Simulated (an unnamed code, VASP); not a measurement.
CoRu5: VASP beside the unnamed code

```xyz
6
Lattice="2.6594 0.0000 0.0000 -1.3297 2.3031 0.0000 0.0000 0.0000 12.6231" Properties=species:S:1:pos:R:3 pbc="T T T"
Co    1.3297    0.7677    6.3116
Ru    0.0000    1.5354    0.0000
Ru    0.0000    1.5354    4.2077
Ru    0.0000    1.5354    8.4154
Ru    1.3297    0.7677    2.1039
Ru    1.3297    0.7677   10.5193
```

Alike in both runs: task relaxation of cell and atoms; functional PBE; k mesh 6 × 6 × 2; occupations gaussian, width 0.1 eV; collinear spin.

|  | VASP | unnamed code |
| --- | --- | --- |
| version | VASP 6.6.1 | unnamed code |
| potentials or method | VASP PAW PBE potentials, release 64 (Co, Ru_pv) | scalar-relativistic, plane waves, PAW |
| plane-wave cutoff (eV) | 600 | 420 |
| valence electrons in the cell | 79 | 97 |

```tsv
	VASP	unnamed code	unnamed code less VASP
gap on the k mesh at the Fermi level, each at its own relaxed structure (eV)	none	none	-
net moment per atom (μB)	0.22	0.22	+0.004
size of the moment on the site where the two differ most (μB)	1.35	1.40	+0.049
relaxed volume (Å³/atom)	13.37	13.38	+0.011
relaxed length of the cell vector where the two differ most in proportion (Å)	12.611	12.616	+0.0049
```

Site moments also hang on the region over which each program counts them. A gap of «none» marks a metal or a gap that the smearing closes. VASP's potentials hold 79 valence electrons a cell and the unnamed code's 97, so a difference there can come from the potentials and not from the codes.

The k mesh is coarse, so the values compare programs but aren't converged.

Run times:

|  | VASP | unnamed code |
| --- | --- | --- |
| wall time | not given | 19 s |
| run on | 1 core | 4 threads |
| processor | AMD EPYC 9R45 (Zen 5) | Arm Neoverse V2 |
| launch command | `mpirun -np 1 vasp_std > vasp.out` | `dft run input.yaml --threads 4 --pin off --max-ram 8192MiB --backend cpu --events-out ev --progress --plain --runs-dir out` |

Each time is that of a single run on a host shared with other jobs, which can slow it. The unnamed code's time covers its whole relaxation, of 5 steps. The unnamed code was a development build. These times show the scale of the cost.
